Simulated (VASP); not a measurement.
Input of a VASP 6.6.1 run:

INCAR

```
SYSTEM = Mg2ZnO3
PREC     = Accurate       ! precision mode
ENCUT    = 520            ! plane-wave cutoff, eV
EDIFF    = 1E-7           ! SCF threshold, eV
ISMEAR   = 0              ! smearing method
SIGMA    = 0.02           ! smearing width, eV
LREAL    = .FALSE.        ! projectors in reciprocal space
LASPH    = .TRUE.         ! aspherical terms in the spheres
NELM     = 80             ! most SCF steps
ALGO     = Normal         ! electronic algorithm
ISIF     = 2              ! what is computed and relaxed
LWAVE    = .FALSE.        ! write WAVECAR
LCHARG   = .FALSE.        ! write CHGCAR
GGA      = PE             ! functional
NBANDS   = 26             ! bands
```

The input KPOINTS:

```
Automatic mesh
0
G
  10 10 10
  0 0 0
```

The input POSCAR:

```
Mg2ZnO3
1.0
   -1.5151110911      2.1386649849      4.5369383115
    1.5151110911     -2.1386649849      4.5369383115
    1.5151110911      2.1386649849     -4.5369383115
Mg Zn O
2 1 3
Direct
    0.1655942828      0.1655942828      0.0000000000
    0.8344057172      0.8344057172      0.0000000000
    0.5000000000      0.5000000000      0.0000000000
    0.0000000000      0.5000000000      0.5000000000
    0.6710688506      0.1710688506      0.5000000000
    0.3289311494      0.8289311494      0.5000000000
```

Potentials or basis: VASP PAW PBE potentials, release 64 (Mg, Zn, O).

Command:

```console
$ cat potpaw_PBE.64/Mg/POTCAR potpaw_PBE.64/Zn/POTCAR potpaw_PBE.64/O/POTCAR > POTCAR
$ mpirun -np 1 vasp_std > vasp.out
```

Question: Estimate the largest force.

Answer: 0.056 eV/Å.

Question: What does it give for the pressure?

Answer: -0.2 GPa.

Question: Estimate the band gap on the k mesh.

Answer: 2.67 eV (least direct gap 3.29 eV).

Forces in eV/Å, atoms in the order of the input:
```
Mg   0.000  0.000  0.004
Mg   0.000  0.000 -0.004
Zn   0.000  0.000  0.000
O    0.000  0.000  0.000
O    0.000  0.000  0.056
O    0.000  0.000 -0.056
```

A k mesh can miss the band edges.

Time and hardware: the PBE single point behind this (6 atoms in its input) took 8.4 min (wall time) on one MPI rank of virtual AMD Turin. The host was shared with other jobs.
